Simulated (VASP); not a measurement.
# Hf3C2 (R-3m) in VASP: notebook

The runs below take Hf3C2 through single point, with PBE.

Program: VASP 6.6.1. These are calculated values, not measurements. Logs are shortened: lines on timing, memory, paths and dates and some standing lists are left out, and cuts for length are marked.

## Step 1: The cell of the first run

It takes space group R-3m (No. 166, trigonal). The conventional cell has a = 5.715 Å, b = 5.715 Å, c = 8.834 Å, α = 90.00°, β = 90.00°, γ = 120.00°. Hf (site symmetry 2/m) has 4 C at 2.21 to 2.86 Å and 4 Hf at 2.86 Å within 2.9 Å. Within 3.8 Å of C (site symmetry -3m) lie 12 Hf at 2.86 to 3.38 Å and 6 C at 3.61 Å. C (site symmetry -3m) has 6 Hf at 2.21 Å within 2.9 Å.

The cell was generated, and may not be a known phase.

## Step 2: Single point, PBE

The input, INCAR:

```
SYSTEM = Hf3C2
PREC     = Accurate       ! precision mode
ENCUT    = 600            ! plane-wave cutoff, eV
EDIFF    = 1E-6           ! SCF threshold, eV
ISMEAR   = 0              ! smearing method
SIGMA    = 0.2            ! smearing width, eV
LREAL    = .FALSE.        ! projectors in reciprocal space
LASPH    = .TRUE.         ! aspherical terms in the spheres
NELM     = 120            ! most SCF steps
ALGO     = Normal         ! electronic algorithm
ISIF     = 2              ! what is computed and relaxed
LWAVE    = .FALSE.        ! write WAVECAR
LCHARG   = .FALSE.        ! write CHGCAR
GGA      = PE             ! functional
NBANDS   = 27             ! bands
GGA_COMPAT= .FALSE.
```

The input, KPOINTS:

```
regular mesh
0
G
  4 4 4
  0 0 0
```

The input, POSCAR:

```
Hf3C2
1.0
    2.8575964833      1.6498340989      2.9445167738
   -2.8575964833      1.6498340989      2.9445167738
    0.0000000000     -3.2996681977      2.9445167738
Hf C
3 2
Direct
    0.5000000000      0.5000000000      0.0000000000
    0.0000000000      0.5000000000      0.5000000000
    0.5000000000      0.0000000000      0.5000000000
    0.0000000000      0.0000000000      0.0000000000
    0.5000000000      0.5000000000      0.5000000000
```

Potentials or basis: VASP PAW PBE potentials, release 64 (Hf_pv, C).

Launch:

```
> cat potpaw_PBE.64/Hf_pv/POTCAR potpaw_PBE.64/C/POTCAR > POTCAR
> mpirun -np 1 vasp_std > vasp.out
```

OUTCAR:

```text
SYSTEM = Hf3C2
   PREC = Accurate
   ENCUT = 600
   EDIFF = 1E-6
   ISMEAR = 0
   LREAL = .FALSE.
   LASPH = .TRUE.
   NELM = 120
   ISIF = 2
   GGA = PE

 ion  position               nearest neighbor table
   1  0.500  0.500  0.000-   5 2.21   5 2.21   3 2.86   2 2.86   3 2.86   2 2.86   4 2.86   4 2.86
                             3 3.38   2 3.38   3 3.38   2 3.38
   2  0.000  0.500  0.500-   5 2.21   5 2.21   4 2.86   4 2.86   1 2.86   1 2.86   3 2.86   3 2.86
                             1 3.38   1 3.38   3 3.38   3 3.38
   3  0.500  0.000  0.500-   5 2.21   5 2.21   4 2.86   1 2.86   1 2.86   4 2.86   2 2.86   2 2.86
                             1 3.38   1 3.38   2 3.38   2 3.38
   4  0.000  0.000  0.000-   2 2.86   3 2.86   2 2.86   3 2.86   1 2.86   1 2.86
   5  0.500  0.500  0.500-   1 2.21   1 2.21   3 2.21   2 2.21   3 2.21   2 2.21

  LATTYP: Found a trigonal (rhomboedric) cell.
 ALAT       =     4.4224415481
 COS(alpha) =     0.1649593873

  Lattice vectors:

 A1 = (   2.8575964833,   1.6498340989,   2.9445167738)
 A2 = (  -2.8575964833,   1.6498340989,   2.9445167738)
 A3 = (   0.0000000000,  -3.2996681977,   2.9445167738)

Analysis of symmetry for initial positions (statically):
=====================================================================
 Subroutine PRICEL returns:
 Original cell was already a primitive cell.

 Routine SETGRP: Setting up the symmetry group for a
 trigonal (rhombohedral) supercell.

 Subroutine GETGRP returns: Found 12 space group operations
 (whereof 12 operations were pure point group operations)
 out of a pool of 12 trial point group operations.

The static configuration has the point symmetry D_3d.

Analysis of symmetry for dynamics (positions and initial velocities):
=====================================================================
 Subroutine PRICEL returns:
 Original cell was already a primitive cell.

 Routine SETGRP: Setting up the symmetry group for a
 trigonal (rhombohedral) supercell.

 Subroutine GETGRP returns: Found 12 space group operations
 (whereof 12 operations were pure point group operations)
 out of a pool of 12 trial point group operations.

The dynamic configuration has the point symmetry D_3d.

 Subroutine INISYM returns: Found 12 space group operations
 (whereof 12 operations are pure point group operations),
 and found     1 'primitive' translations

----------------------------------------------------------------------------------------

                                     Primitive cell

  volume of cell :      83.2926

  direct lattice vectors                    reciprocal lattice vectors
[... 86 lines left out ...]
   NFREE  =      0    steps in history (QN), initial steepest desc. (CG)
   ISIF   =      2    stress and relaxation
   ISYM   =      2    0-nonsym 1-usesym 2-fastsym
   POTIM  = 0.5000    time-step for ionic-motion
   TEBEG  =    0.0;   TEEND  =   0.0 temperature during run
   PSTRESS=    0.0 pullay stress
   NELECT =      38.0000    total number of electrons
   NUPDOWN=      -1.0000    fix difference up-down
   EMIN   =  10.00;   EMAX   =-10.00  energy-range for DOS
   EFERMI =   0.00;   METHOD = LEGACY
   ISMEAR =     0;   SIGMA  =   0.20  broadening in eV -4-tet -1-fermi 0-gaus
   EFERMI_NEDOS =   21; number of points for ismear=-14 and -15
   IALGO  =     38    algorithm
   IMIX   =      4    mixing-type and parameters
     AMIX     =   0.40;   BMIX     =  1.00
     AMIX_MAG =   1.60;   BMIX_MAG =  1.00
  volume/ion in A,a.u.               =      16.66       112.42
  Fermi-wavevector in a.u.,A,eV,Ry     =   1.260280  2.381585 21.610227  1.588307
  Thomas-Fermi vector in A             =   2.393798
   LORBIT       =      0    0 simple, 1 ext, 2 COOP (PROOUT), +10 PAW based schemes
   GGA     = PE    functional components
   LHFCALC =     F    Hartree Fock is set to
   AEXX    =    0.0000 exact exchange contribution
   IVDW    =     0    specifies the selected vdW correction
   LEPSILON=     F    determine dielectric tensor
   LRPA    =     F    only Hartree local field effects (RPA)
 non-spin polarized calculation
 Gauss-broadening in eV      SIGMA  =   0.20
  energy-cutoff  :      600.00
  volume of cell :       83.29
 maximum number of plane-waves:      2804
   NGX = 17   NGY = 17   NGZ = 17

 number of electron      37.9999998 magnetization

 Free energy of the ion-electron system (eV)
  ---------------------------------------------------
  ext. energy  EPLUGINS =         0.00000000
  ---------------------------------------------------
  free energy    TOTEN  =       -45.04254913 eV

  energy without entropy =      -44.93869640  energy(sigma->0) =      -44.99062277

 E-fermi :   4.9416     XC(G=0): -11.2218

 val. band max:        4.9404407896   @ k =   0.5000   0.0000   0.0000
 cond. band min:       4.9485107371   @ k =   0.5000   0.2500   0.2500
 fundamental gap:      0.0080699475
 Fermi energy:         4.9415612817

 k-point     1 :       0.0000    0.0000    0.0000
  band No.  band energies     occupation
      1     -26.4369      2.00000
      2     -26.0599      2.00000
      3     -26.0599      2.00000
      4     -25.6932      2.00000
      5     -25.6932      2.00000
      6     -25.6343      2.00000
[... 379 lines left out ...]
     26       8.9419      0.00000
     27       9.6890      0.00000

------------------------ aborting loop because EDIFF is reached ----------------------------------------

  FORCE on cell =-STRESS in cart. coord.  units (eV):
  Direction    XX          YY          ZZ          XY          YZ          ZX
  --------------------------------------------------------------------------------------
  -------------------------------------------------------------------------------------
  Total       -0.0967415     -0.0967415     -0.1923169      0.0000000     -0.0000000      0.0000000
  in kB       -1.8608748     -1.8608748     -3.6993165      0.0000000     -0.0000000      0.0000000
  external PRESSURE =      -2.4736887 kB  Pullay stress =       0.0000000 kB

 VOLUME and BASIS-vectors are now :
 -----------------------------------------------------------------------------
  energy-cutoff  :      600.00
  volume of cell :       83.29
      direct lattice vectors                 reciprocal lattice vectors
     2.857596483  1.649834099  2.944516774     0.174972220  0.101020258  0.113204766
    -2.857596483  1.649834099  2.944516774    -0.174972220  0.101020258  0.113204766
     0.000000000 -3.299668198  2.944516774     0.000000000 -0.202040516  0.113204766

 POSITION                                       TOTAL-FORCE (eV/Angst)
 -----------------------------------------------------------------------------------
      0.00000      1.64983      2.94452         0.000000     -0.000000      0.000000
     -1.42880     -0.82492      2.94452         0.000000      0.000000      0.000000
      1.42880     -0.82492      2.94452         0.000000      0.000000     -0.000000
      0.00000      0.00000      0.00000         0.000000      0.000000      0.000000
      0.00000      0.00000      4.41678        -0.000000     -0.000000      0.000000
 -----------------------------------------------------------------------------------
    total drift:                               -0.000000     -0.000000      0.000000

  FREE ENERGIE OF THE ION-ELECTRON SYSTEM (eV)
  ---------------------------------------------------
  free  energy   TOTEN  =       -45.0425491318 eV

  energy  without entropy=      -44.9386964014  energy(sigma->0) =      -44.99062277
```

OSZICAR:

```text
N       E                     dE             d eps       ncg     rms          rms(c)
DAV:   1     0.151333261482E+03    0.15133E+03   -0.22810E+04   702   0.152E+03
DAV:   2    -0.412711035032E+02   -0.19260E+03   -0.18619E+03   862   0.336E+02
DAV:   3    -0.519347246701E+02   -0.10664E+02   -0.10455E+02   931   0.532E+01
DAV:   4    -0.521381320818E+02   -0.20341E+00   -0.20239E+00   884   0.786E+00
DAV:   5    -0.521423873720E+02   -0.42553E-02   -0.42513E-02   923   0.102E+00    0.769E+01
DAV:   6    -0.454069997010E+02    0.67354E+01   -0.36424E+01   875   0.217E+01    0.596E+01
DAV:   7    -0.452726058531E+02    0.13439E+00   -0.43919E+00   940   0.824E+00    0.290E+01
DAV:   8    -0.451910841375E+02    0.81522E-01   -0.27615E+00   982   0.572E+00    0.345E+00
DAV:   9    -0.450442771558E+02    0.14681E+00   -0.54022E-01   960   0.241E+00    0.155E+00
DAV:  10    -0.450433884261E+02    0.88873E-03   -0.52663E-02   817   0.106E+00    0.110E+00
DAV:  11    -0.450425759141E+02    0.81251E-03   -0.63435E-03   926   0.348E-01    0.182E-01
DAV:  12    -0.450425737300E+02    0.21841E-05   -0.95165E-04   873   0.139E-01    0.136E-01
DAV:  13    -0.450425479811E+02    0.25749E-04   -0.11228E-04   875   0.460E-02    0.485E-02
DAV:  14    -0.450425495976E+02   -0.16165E-05   -0.17449E-05   745   0.159E-02    0.139E-02
DAV:  15    -0.450425491318E+02    0.46582E-06   -0.14394E-06   545   0.531E-03
   1 F= -.45042549E+02 E0= -.44990623E+02  d E =-.103853E+00
```

It took 33 s on 1 thread of Intel Xeon (Emerald Rapids), shared host; peak memory 0.21 GiB.

What came out:

```
Free energy            : -45.0425 eV
Pressure               : -0.2 GPa
Band gap on the k mesh : zero (bands 19 and 20 overlap by 1.57 eV)
```

Levels at points of the mesh, in eV from the Fermi level:
```
           k point  band 15  band 16  band 17  band 18  band 19  band 20  band 21  band 22  band 23  band 24
(0.00, 0.00, 0.00)    -1.92    -1.92    -1.52    -1.52    -1.20    -1.14    -0.37    -0.27    -0.27     1.78
(0.50, 0.00, 0.00)    -2.54    -2.28    -2.16    -1.54     0.00     0.20     0.67     1.67     2.15     2.29
(0.50, 0.50, 0.00)    -2.92    -2.49    -2.36    -0.20     0.42     0.87     1.37     2.24     2.35     2.48
(0.50, 0.50, 0.50)    -2.30    -1.93    -1.93    -1.70    -0.35    -0.35     1.54     2.20     2.20     2.79
```

Caveat: the k points lie up to 0.36 Å⁻¹ apart, too coarse for converged energies and pressures of a metal; spin-orbit coupling is left out, which moves the levels of the heavy elements.

## Step 3: Single point, PBE

This run uses another cell than the first one, of 15.04 Å³/atom.

The input, INCAR:

```
PREC = Accurate
ENCUT = 600
EDIFF = 1E-6
ISMEAR = 0
SIGMA = 0.1
LREAL = False
LASPH = True
NELM = 120
ALGO = Normal
ISIF = 2
LWAVE = False
LCHARG = True
GGA = PE
LELF = True
LVHAR = True
NBANDS = 27
GGA_COMPAT = False
```

The input, KPOINTS:

```
Automatic mesh
0
Gamma
  6 6 6
```

The input, POSCAR:

```
Hf3C2
1.0
    1.6505137920      0.9529245821      7.9711816084
   -1.6505137920      0.9529245821      7.9711816084
    0.0000000000     -1.9058491642      7.9711816084
Hf C
3 2
Direct
    0.7745974833      0.7745974833      0.7745974833
    0.2254025167      0.2254025167      0.2254025167
    0.0000000000      0.0000000000      0.0000000000
    0.3913173149      0.3913173149      0.3913173149
    0.6086826851      0.6086826851      0.6086826851
```

Potentials or basis: VASP PAW PBE potentials, release 64 (Hf_pv, C).

Launch:

```
> cat potpaw_PBE.64/Hf_pv/POTCAR potpaw_PBE.64/C/POTCAR > POTCAR
> mpirun -np 1 vasp_std > vasp.out
```

Wall time 10 min (1 thread of Intel Xeon (Emerald Rapids), shared host); peak memory 0.69 GiB.

It converged, with:

| Quantity | Value |
| --- | --- |
| Free energy | -52.1791 eV |
| Pressure | -0.7 GPa |
| Largest force | 0.063 eV/Å |
| Band gap on the k mesh | zero (bands 19 and 20 overlap by 1.62 eV) |

Forces in eV/Å, atoms in the order of the input:
```
Hf   0.000  0.000 -0.063
Hf   0.000  0.000  0.063
Hf   0.000  0.000  0.000
C    0.000  0.000 -0.015
C    0.000  0.000  0.015
```

Stress tensor (GPa, compression positive):
```
-0.81  0.00  0.00
 0.00 -0.81  0.00
 0.00  0.00 -0.52
```

Levels at points of the mesh, in eV from the Fermi level:
| k point | band 15 | band 16 | band 17 | band 18 | band 19 | band 20 | band 21 | band 22 | band 23 | band 24 |
| --- | --- | --- | --- | --- | --- | --- | --- | --- | --- | --- |
| (0.00, 0.00, 0.00) | -2.96 | -1.94 | -1.60 | -1.60 | 1.31 | 1.41 | 1.41 | 2.68 | 2.68 | 2.81 |
| (0.50, 0.00, 0.00) | -2.95 | -2.76 | -1.60 | -1.57 | -0.55 | -0.09 | 1.51 | 3.56 | 4.73 | 4.97 |
| (0.50, 0.50, 0.00) | -2.85 | -2.57 | -1.93 | -1.78 | -0.67 | 0.05 | 2.09 | 3.69 | 4.15 | 5.01 |
| (0.50, 0.50, 0.50) | -2.90 | -1.71 | -1.71 | -0.96 | 0.69 | 1.15 | 1.15 | 3.21 | 3.21 | 3.44 |

Caveat: the k points lie up to 0.37 Å⁻¹ apart, too coarse for converged energies and pressures of a metal; spin-orbit coupling is left out, which moves the levels of the heavy elements.

The gap in the log of VASP goes by the Fermi energy; the results here count the filled bands.